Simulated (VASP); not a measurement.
The system is CaIrN2.

```xyz
4
Lattice="1.6488 0.9520 5.0094 -1.6488 0.9520 5.0094 0.0000 -1.9039 5.0094" Properties=species:S:1:pos:R:3 pbc="T T T"
Ca    0.0000    0.0000    0.0000
Ir    0.0000    0.0000    7.5141
N     0.0000    0.0000   11.5585
N     0.0000    0.0000    3.4697
```

| Quantity | Value |
| --- | --- |
| Program | VASP 6.6.1 |
| Task | relaxation of cell and atoms |
| Functional | LDA |
| Potentials or basis | VASP PAW LDA potentials, release 64 (Ca_sv, Ir, N) |
| Cutoff | 600 eV |
| k mesh | 10 × 10 × 10, shifted |
| Occupations | fermi-dirac, width 0.1 eV |
| Spin | no spin polarisation |

At the start: pressure -12.5 GPa; volume 11.79 Å³/atom.

Task: Where does the relaxation end?

Result: Over 6 steps the energy falls by 27.3 meV/atom and the volume is 11.12 Å³/atom (-5.7 %); space group R-3m (No. 166, to 0.1 Å) before and after.

The path:
```csv
step,energy change (eV),largest force (eV/Å),pressure (GPa),volume (Å³)
1,0.0000,0.2329,-12.53,47.18
2,0.1604,1.0639,25.22,41.16
3,-0.1054,0.1939,-0.51,44.72
4,-0.1054,0.2037,-0.23,44.67
5,-0.1054,0.2136,0.05,44.62
6,-0.1090,0.0664,0.20,44.47
```

Final structure:
```
CELL_PARAMETERS angstrom
1.61799 0.93414 4.90366
-1.61799 0.93414 4.90366
0.00000 -1.86829 4.90366
ATOMIC_POSITIONS crystal
Ca 0.00000 0.00000 0.00000
Ir 0.50000 0.50000 0.50000
N 0.76882 0.76882 0.76882
N 0.23118 0.23118 0.23118
```

Caveat: an odd number of electrons without spin polarisation forces a metal; a magnetic or distorted state may lie lower; the relaxation stopped at a loose force limit of 0.1 eV/Å, so its end isn't a converged minimum.

Cost: the LDA cell relaxation behind this (4 atoms in its input) needed 9.5 min (wall time) on one MPI rank of Intel Xeon 6975P-C (Granite Rapids). Command: `mpirun -np 1 vasp_std > vasp.out`. The host was shared with other jobs, which can slow a run.
